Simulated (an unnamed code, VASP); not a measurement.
One calculation of MoS2, two programs

```
Mo S
1.0
     3.22972    0.00000    0.00000
    -1.61486    2.79702    0.00000
     0.00000    0.00000    5.79354
Mo S
1 2
Direct
  0.00000 0.00000 0.50000
  0.33333 0.66667 0.24106
  0.66667 0.33333 0.75894
```

Alike in both runs: task single point; functional PBEsol; k mesh 18 × 18 × 10; occupations gaussian, width 0.15 eV; no spin polarisation.

|  | VASP | unnamed code |
| --- | --- | --- |
| version | VASP 6.6.1 | unnamed code |
| potentials or method | VASP PAW PBE potentials, release 64 (Mo_sv, S) | scalar-relativistic, plane waves, PAW |
| plane-wave cutoff (eV) | 520 | 420 |
| valence electrons in the cell | 26 | 26 |

```tsv
	VASP	unnamed code	unnamed code less VASP
gap on the k mesh at the Fermi level (eV)	none	none	-
pressure (GPa)	1.1	1.1	-0.01
traceless stress, the component that is largest in VASP (GPa)	4.03	3.99	-0.045
rms of the force components (eV/Å)	0.284	0.283	-0.0016
```

VASP's potentials were made for PBE, not for PBEsol. Atom by atom the forces differ by 0.002 eV/Å (rms over components). A gap of «none» marks a metal or a gap that the smearing closes. With one functional, cell and mesh, what is left measures potentials, basis and numerics.

Run times:

- unnamed code: 13 s of wall time on 1 thread of an Arm Neoverse V1, started by `dft run input.yaml --threads 1 --pin off --max-ram 2560MiB --backend cpu --events-out ev --progress --plain --runs-dir out`.

Each run was timed once on a shared host, so it is rough. A run may also have computed things that aren't shown. The unnamed code was a development build.
